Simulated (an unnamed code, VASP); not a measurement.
## Si2Ni: VASP beside the unnamed code

```xyz
9
Lattice="2.7234 -2.7234 0.0000 2.7234 0.0000 -2.7234 5.7355 5.7355 5.7355" Properties=species:S:1:pos:R:3 pbc="T T T"
Si    5.9008    0.4540    0.4540
Si    3.1774   -2.2694    0.4540
Si    5.9008    3.1774    3.1774
Si    8.6242    3.1774    3.1774
Si    8.6242    0.4540    0.4540
Si    3.1774    0.4540    0.4540
Ni    4.5391    4.5391    4.5391
Ni    4.5391    1.8157    1.8157
Ni    4.5391   -0.9077   -0.9077
```

Alike in both runs: task single point; functional PBE; k mesh 14 × 14 × 5; occupations gaussian, width 0.15 eV; no spin polarisation.

```csv
,VASP,unnamed code
version,VASP 6.6.1,unnamed code
potentials or method,"VASP PAW PBE potentials, release 64 (Si, Ni)","scalar-relativistic, plane waves, PAW"
plane-wave cutoff (eV),520,420
valence electrons in the cell,54,78
```

The unnamed code gave:

| Property | Result |
| --- | --- |
| gap on the k mesh at the Fermi level (eV) | none |
| pressure (GPa) | -3.5 |
| traceless stress, the component that is largest in VASP (GPa) | -1.54 |
| rms of the force components (eV/Å) | 0.274 |

Task: Estimate VASP's values.

Result: gap on the k mesh at the Fermi level (eV): none; pressure (GPa): -3.4; traceless stress, the component that is largest in VASP (GPa): -1.57; rms of the force components (eV/Å): 0.274.

Atom by atom the forces differ by 0.002 eV/Å (rms over components). A gap of «none» marks a metal or a gap that the smearing closes. VASP's potentials hold 54 valence electrons a cell and the unnamed code's 78, so a difference there can come from the potentials and not from the codes.

How long it took:

- unnamed code: 26 s of wall time on 2 threads of an Arm Neoverse V1, started by `dft run input.yaml --threads 2 --pin off --max-ram 5120MiB --backend cpu --events-out ev --progress --plain --runs-dir out`.

Each run was timed once on a shared host, so it is rough. A time includes anything else that the run computed. The unnamed code was a development build.
